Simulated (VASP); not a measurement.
Runs of VASP 6.6.1 on Mn. The structure is that of space group Fm-3m (No. 225), or close to it. The cells are those of the table. 

```csv
cell,k mesh,gap on the mesh (eV),pressure (GPa)
"a = 2.444 Å, angles 60.0°, 1 atom",27 × 27 × 27,none,(b)
"a = 2.461 Å, angles 60.0°, 1 atom",27 × 27 × 27,none,5.6
"a = 2.427 Å, angles 60.0°, 1 atom",18 × 18 × 18,none,19.5
"a = 2.461 Å, angles 60.0°, 1 atom",18 × 18 × 18,none,5.5
"a = 2.526 Å, angles 60.0°, 1 atom",18 × 18 × 18,none,(a)
```

Alike in all rows: task single point; level PBE; potentials or basis VASP PAW PBE potentials, release 64 (Mn_pv); no spin polarisation; cutoff (eV) 520; smearing fermi-dirac 0.0612256 eV.

**Question.** Estimate the missing entries.

**Answer.** (a) -14.5; (b) 12.2.

Caveats: the run has no spin polarisation.

A gap of «none» marks levels without a gap at the run's occupations.

Time and hardware: 5 timed runs behind this (PBE single point) took 19 to 60 s of wall time each (median 27 s), on one MPI rank of Intel Xeon Platinum 8259CL (Skylake/Cascade Lake). The hosts were shared with other jobs, which can slow a run.
